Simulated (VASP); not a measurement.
Al2Ga3Sb3, 8 atoms in the cell. Symmetry: P-3m1, No. 164, trigonal system. The conventional cell has a = 4.189 Å, b = 4.189 Å, c = 12.396 Å, α = 90.00°, β = 90.00°, γ = 120.00°. Al (site symmetry 3m) has 6 Sb at 2.88 to 2.92 Å and 1 Ga at 3.15 Å within 3.8 Å. Within 3.9 Å of Ga (site symmetry 3m) lie 6 Ga at 2.83 to 3.82 Å and 3 Sb at 2.86 Å and 1 Al at 3.15 Å. Within 3.7 Å of Ga (site symmetry -3m) lie 6 Ga at 2.83 Å. Sb (site symmetry 3m) has 6 Ga at 2.86 to 3.85 Å and 3 Al at 2.92 Å and 9 Sb at 4.01 to 4.19 Å within 4.2 Å. Sb (site symmetry -3m) has 6 Al at 2.88 Å within 3.8 Å. 

- Program: VASP 6.6.1
- Task: single point
- Functional: PBE
- Potentials or basis: VASP PAW PBE potentials, release 64 (Al, Ga_d, Sb)
- Cutoff: 500 eV
- k mesh: 12 × 12 × 4
- Occupations: gaussian, width 0.1 eV
- Spin: no spin polarisation
- Dipole correction: no
- Further INCAR settings: ALGO = Normal; EDIFF = 1e-06; NBANDS = 40

Potentials or basis: VASP PAW PBE potentials, release 64 (Al, Ga_d, Sb).

The run is started by

```console
$ cat potpaw_PBE.64/Al/POTCAR potpaw_PBE.64/Ga_d/POTCAR potpaw_PBE.64/Sb/POTCAR > POTCAR
$ mpirun -np 1 vasp_std > vasp.out
```

Hardware: 1 thread of Oxide Virtual Turin-like Processor, with other jobs on the host.

Task: How long does it take, and how much memory?

Result: Run time: 6.1 min on 1 thread of Oxide Virtual Turin-like Processor, on a shared host, peak memory 0.54 GiB. Counts: scf iterations 14, k points 69.
